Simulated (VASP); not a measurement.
# ZnSe (F-43m) in VASP: further runs, part 2 of 2

VASP 6.6.1. The steps go on from the part before.

## 3. Vibrations by perturbation theory, PBEsol

The input, INCAR:

```
SYSTEM = ZnSe
PREC     = Accurate       ! precision mode
ENCUT    = 520            ! plane-wave cutoff, eV
EDIFF    = 1E-8           ! SCF threshold, eV
ISMEAR   = 0              ! smearing method
SIGMA    = 0.01           ! smearing width, eV
LREAL    = .False.        ! projectors in reciprocal space
LASPH    = .True.         ! aspherical terms in the spheres
NELM     = 80             ! most SCF steps
ALGO     = Normal         ! electronic algorithm
ISIF     = 2              ! what is computed and relaxed
LWAVE    = .False.        ! write WAVECAR
LCHARG   = .True.         ! write CHGCAR
GGA      = PS             ! functional
NBANDS   = 16             ! bands
IBRION   = 8              ! ionic algorithm
NSW      = 1              ! ionic steps
LEPSILON = .True.         ! dielectric tensor by DFPT
```

The input, KPOINTS:

```
Automatic mesh
0
Gamma
  6 6 6
  0 0 0
```

The input, POSCAR:

```
ZnSe
1.0
    0.0000000000      2.8338000000      2.8338000000
    2.8338000000      0.0000000000      2.8338000000
    2.8338000000      2.8338000000      0.0000000000
Se Zn
1 1
Direct
    0.7500000000      0.7500000000      0.7500000000
    0.0000000000      0.0000000000      0.0000000000
```

Potentials or basis: VASP PAW PBE potentials, release 64 (Se, Zn).

On the command line:

```console
> cat potpaw_PBE.64/Se/POTCAR potpaw_PBE.64/Zn/POTCAR > POTCAR
> mpirun -np 1 vasp_std > vasp.out
```

OUTCAR:

```text
SYSTEM = ZnSe
   PREC = Accurate
   ENCUT = 520
   EDIFF = 1E-8
   ISMEAR = 0
   LREAL = .False.
   LASPH = .True.
   NELM = 80
   ISIF = 2
   GGA = PS
   IBRION = 8
   NSW = 1
   LEPSILON = .True.

 ion  position               nearest neighbor table
   1  0.750  0.750  0.750-   2 2.45   2 2.45   2 2.45   2 2.45
   2  0.000  0.000  0.000-   1 2.45   1 2.45   1 2.45   1 2.45

  LATTYP: Found a face centered cubic cell.
 ALAT       =     5.6676000000

  Lattice vectors:

 A1 = (   0.0000000000,   2.8338000000,   2.8338000000)
 A2 = (   2.8338000000,   0.0000000000,   2.8338000000)
 A3 = (   2.8338000000,   2.8338000000,   0.0000000000)

Analysis of symmetry for initial positions (statically):
=====================================================================
 Subroutine PRICEL returns:
 Original cell was already a primitive cell.

 Routine SETGRP: Setting up the symmetry group for a
 face centered cubic supercell.

 Subroutine GETGRP returns: Found 24 space group operations
 (whereof 24 operations were pure point group operations)
 out of a pool of 48 trial point group operations.

The static configuration has the point symmetry T_d .

Analysis of symmetry for dynamics (positions and initial velocities):
=====================================================================
 Subroutine PRICEL returns:
 Original cell was already a primitive cell.

 Routine SETGRP: Setting up the symmetry group for a
 face centered cubic supercell.
[... 552 lines left out ...]

 PIEZOELECTRIC TENSOR (including local field effects)  for field in x, y, z        (C/m^2)
          XX          YY          ZZ          XY          YZ          ZX
  --------------------------------------------------------------------------------
  x     0.00000    -0.00000    -0.00000     0.00000     0.77855    -0.00000
  y     0.00000     0.00000     0.00000    -0.00000     0.00000     0.77855
  z     0.00000    -0.00000    -0.00000     0.77855     0.00000    -0.00000

 BORN EFFECTIVE CHARGES (including local field effects) (in |e|, cummulative output)
 ---------------------------------------------------------------------------------
 ion    1
    1    -2.20163    -0.00000    -0.00000
    2     0.00000    -2.20163     0.00000
    3     0.00000     0.00000    -2.20163
 ion    2
    1     2.20163     0.00000     0.00000
    2    -0.00000     2.20163    -0.00000
    3    -0.00000    -0.00000     2.20163

 INTERNAL STRAIN TENSOR FOR ION    2 for displacements in x,y,z  (eV/Angst):
          X           Y           Z          XY          YZ          ZX
  --------------------------------------------------------------------------------
  x    -0.00000    -0.00000     0.00000     0.00000    -5.02095     0.00000
  y    -0.00000    -0.00000     0.00000     0.00000     0.00000    -5.02095
  z    -0.00000     0.00000    -0.00000    -5.02095     0.00000     0.00000

 SECOND DERIVATIVES (NOT SYMMETRIZED)
 ------------------------------------
               1X          1Y          1Z          2X          2Y          2Z
  1X    -5.474050    0.000000    0.000000    5.474050    0.000000    0.000000
  1Y     0.000000   -5.474050    0.000000    0.000000    5.474050    0.000000
  1Z     0.000000    0.000000   -5.474050    0.000000    0.000000    5.474050
  2X     5.544879    0.000000    0.000000   -5.544879    0.000000    0.000000
  2Y     0.000000    5.544879    0.000000    0.000000   -5.544879    0.000000
  2Z     0.000000    0.000000    5.544879    0.000000    0.000000   -5.544879

 Eigenvectors and eigenvalues of the dynamical matrix
 ----------------------------------------------------

   1 f  =    6.137450 THz    38.562736 2PiTHz  204.723300 cm-1    25.382443 meV
             X         Y         Z           dx          dy          dz
      4.250700  4.250700  4.250700     0.381768    0.464303    0.297471
      0.000000  0.000000  0.000000    -0.422220   -0.513500   -0.328991
[... 21 lines left out ...]
   6 f/i=    0.019626 THz     0.123314 2PiTHz    0.654654 cm-1     0.081167 meV
             X         Y         Z           dx          dy          dz
      4.250700  4.250700  4.250700    -0.558921    0.177834   -0.454059
      0.000000  0.000000  0.000000    -0.505372    0.160796   -0.410557

--------------------------------------------------------------------------------------------------------

 MACROSCOPIC STATIC DIELECTRIC TENSOR IONIC CONTRIBUTION
 ------------------------------------------------------
           3.497841    -0.000000     0.000000
          -0.000000     3.497841    -0.000000
           0.000000    -0.000000     3.497841
 ------------------------------------------------------

 ELASTIC MODULI CONTR FROM IONIC RELAXATION (kBar)
 Direction    XX          YY          ZZ          XY          YZ          ZX
 --------------------------------------------------------------------------------
 XX          -0.0000     -0.0000      0.0000     -0.0000     -0.0000      0.0000
 YY          -0.0000     -0.0000      0.0000      0.0000     -0.0000     -0.0000
 ZZ           0.0000      0.0000     -0.0000     -0.0000      0.0000      0.0000
 XY          -0.0000      0.0000     -0.0000   -160.5204     -0.0000      0.0000
 YZ          -0.0000     -0.0000      0.0000     -0.0000   -160.5204      0.0000
 ZX           0.0000     -0.0000      0.0000      0.0000      0.0000   -160.5204
 --------------------------------------------------------------------------------

 PIEZOELECTRIC TENSOR IONIC CONTR  for field in x, y, z        (C/m^2)
          XX          YY          ZZ          XY          YZ          ZX
  --------------------------------------------------------------------------------
  x    -0.00000    -0.00000     0.00000    -0.00000    -0.70508     0.00000
  y     0.00000    -0.00000     0.00000     0.00000     0.00000    -0.70508
  z    -0.00000     0.00000    -0.00000    -0.70508    -0.00000     0.00000
```

It took 3.6 min on 1 thread of Intel Xeon Platinum 8488C (Sapphire Rapids), shared host; peak memory 0.24 GiB.

Results:

| Item | Value |
| --- | --- |
| Electronic dielectric tensor (diagonal) | 9.74 |
| Born charges (mean of the diagonal) | Se -2.20; Zn +2.20 e |
| Highest phonon frequency at Γ, LO-TO splitting left out | 205 cm⁻¹ |

Phonon frequencies in cm⁻¹ (negative: imaginary):
```csv
q point,frequencies
"(0.000, 0.000, 0.000)",-1 -1 -1 205 205 205
```

Electronic dielectric tensor:
```
9.74 0.00 0.00
0.00 9.74 0.00
0.00 0.00 9.74
```

Born effective charge tensors (e):
atom 1, Se
```
-2.20  0.00  0.00
 0.00 -2.20  0.00
 0.00  0.00 -2.20
```
atom 2, Zn
```
2.20 0.00 0.00
0.00 2.20 0.00
0.00 0.00 2.20
```

Caveat: the PAW data sets were made with another functional, which shifts forces and pressure a little.

## 4. Elastic constants, PBE

The input, INCAR:

```
PREC = Accurate ; ENCUT = 600
EDIFF = 1E-8 ; ISMEAR = 0
SIGMA = 0.01 ; LREAL = F
LASPH = T ; NELM = 80
ALGO = Normal ; ISIF = 3
LWAVE = F ; LCHARG = F
GGA = PE ; IBRION = 6
NFREE = 2 ; POTIM = 0.015
NSW = 1
```

The input, KPOINTS:

```
Automatic mesh
0
Gamma
  6 6 6
```

POSCAR is that of step 3.

On the command line:

```console
> cat potpaw_PBE.64/Se/POTCAR potpaw_PBE.64/Zn/POTCAR > POTCAR
> mpirun -np 1 vasp_std > vasp.out
```

It took 4.5 min on 1 thread of Intel Xeon Platinum 8488C (Sapphire Rapids), shared host; peak memory 0.24 GiB.

The run converged. Its results:

```yaml
Elastic_constants_C11_C12_C44: 89, 56, 38 GPa
Voigt_bulk_modulus: 67 GPa
Highest_phonon_frequency_at_Γ_LO-TO_splitting_left_out: 208 cm⁻¹
```

Phonon frequencies in cm⁻¹ (negative: imaginary):
```
              q point        frequencies
(0.000, 0.000, 0.000)  0 0 0 208 208 208
```

Elastic tensor in Voigt notation (GPa, in the Cartesian axes of the cell as first typed):
```
89 56 56  0  0  0
56 89 56  0  0  0
56 56 89  0  0  0
 0  0  0 38  0  0
 0  0  0  0 38  0
 0  0  0  0  0 38
```

Clamped-ion elastic tensor (GPa):
```
89 56 56  0  0  0
56 89 56  0  0  0
56 56 89  0  0  0
 0  0  0 59  0  0
 0  0  0  0 59  0
 0  0  0  0  0 59
```

Pressure term: the cell is under a pressure of 2.3 GPa, the mean of the first three numbers on the first "in kB" line of OUTCAR. By convention, VASP's IBRION = 6 tables give the curvature of the energy in logarithmic strain, while the moduli and stability follow from the slopes of stress against strain. In a stressed cell the two differ by the pressure in the nine constants of the upper-left block (C11, C12, …, C33). So 2.3 GPa was added to those nine, and the others, such as C44, are unchanged. That makes C11 89 GPa in place of 87, and the Voigt bulk modulus 67 GPa in place of 65.

Caveat: the cell is under stress, which shifts elastic constants.

## 5. Elastic constants, PBEsol

The input, INCAR:

```
SYSTEM = ZnSe
PREC = Accurate
ENCUT = 600
EDIFF = 1E-8
ISMEAR = 0
SIGMA = 0.01
LREAL = .FALSE.
LASPH = .TRUE.
NELM = 80
ALGO = Normal
ISIF = 3
LWAVE = .FALSE.
LCHARG = .FALSE.
GGA = PS
IBRION = 6
NFREE = 2
POTIM = 0.015
NSW = 1
```

The input, KPOINTS:

```
regular mesh
0
G
  6 6 6
  0 0 0
```

POSCAR is that of step 4.

On the command line:

```console
> cat potpaw_PBE.64/Se/POTCAR potpaw_PBE.64/Zn/POTCAR > POTCAR
> mpirun -np 1 vasp_std > vasp.out
```

It took 4.2 min on 1 thread of Intel Xeon Platinum 8488C (Sapphire Rapids), shared host; peak memory 0.25 GiB.

The run converged. Its results:

```yaml
Elastic_constants_C11_C12_C44: 85, 49, 39 GPa
Voigt_bulk_modulus: 61 GPa
Highest_phonon_frequency_at_Γ_LO-TO_splitting_left_out: 204 cm⁻¹
```

Phonon frequencies in cm⁻¹ (negative: imaginary):
```csv
q point,frequencies
"(0.000, 0.000, 0.000)",0 0 0 204 204 204
```

Elastic tensor in Voigt notation (GPa, in the Cartesian axes of the cell as first typed):
```
85 49 49  0  0  0
49 85 49  0  0  0
49 49 85  0  0  0
 0  0  0 39  0  0
 0  0  0  0 39  0
 0  0  0  0  0 39
```

Clamped-ion elastic tensor (GPa):
```
85 49 49  0  0  0
49 85 49  0  0  0
49 49 85  0  0  0
 0  0  0 57  0  0
 0  0  0  0 57  0
 0  0  0  0  0 57
```

Pressure term: here the cell is under a tension of 0.88 GPa (a pressure of −0.88 GPa), so 0.88 GPa was taken from the nine constants of the upper-left block (C11, C12, …, C33). That makes C11 85 GPa in place of 86, and the Voigt bulk modulus 61 GPa in place of 62.

Caveat: the PAW data sets were made with another functional, which shifts forces and pressure a little.
